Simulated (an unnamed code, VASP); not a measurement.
# P in VASP and in the unnamed code

```
P
1.0
     3.31043    0.00000    0.00000
     0.00000    4.55777    0.00000
     0.00000    0.00000   18.40870
P
12
Direct
  0.50000 0.91372 0.13581
  0.00000 0.58628 0.13581
  0.50000 0.08628 0.25115
  0.00000 0.41372 0.25115
  0.00000 0.91372 0.44233
  0.50000 0.58628 0.44233
  0.00000 0.08628 0.55767
  0.50000 0.41372 0.55767
  0.50000 0.91372 0.74885
  0.00000 0.58628 0.74885
  0.50000 0.08628 0.86419
  0.00000 0.41372 0.86419
```

Alike in both runs: task single point; functional PBE; k mesh 10 × 8 × 1; occupations gaussian, width 0.05 eV; no spin polarisation.

|  | VASP | unnamed code |
| --- | --- | --- |
| version | VASP 6.6.1 | unnamed code |
| potentials or method | VASP PAW PBE potentials, release 64 (P) | scalar-relativistic, plane waves, PAW |
| plane-wave cutoff (eV) | 520 | 420 |
| valence electrons in the cell | 60 | 60 |

The unnamed code gave:

```
gap on the k mesh at the Fermi level (eV) : 0.50
least direct gap on the mesh (eV)         : 0.50
rms of the force components (eV/Å)        : 0.013
```

Question: What did VASP give for the same quantities?

Answer: gap on the k mesh at the Fermi level (eV): 0.52; least direct gap on the mesh (eV): 0.52; rms of the force components (eV/Å): 0.040.

Atom by atom the forces differ by 0.029 eV/Å (rms over components).

Cost of the runs:

|  | VASP | unnamed code |
| --- | --- | --- |
| wall time | not given | 49 s |
| run on | 1 core | 1 thread |
| processor | Intel Xeon 8259CL | Intel Xeon at 2.5 GHz (Skylake/Cascade Lake) |
| launch command | `mpirun -np 1 vasp_std > vasp.out` | `dft run input.yaml --threads 1 --pin off --max-ram 2560MiB --backend cpu --events-out ev --progress --plain --runs-dir out` |

Each time is that of a single run on a shared host, so it is rough. A run may also have computed things that aren't shown. The unnamed code was a development build. These times show the scale of the cost.
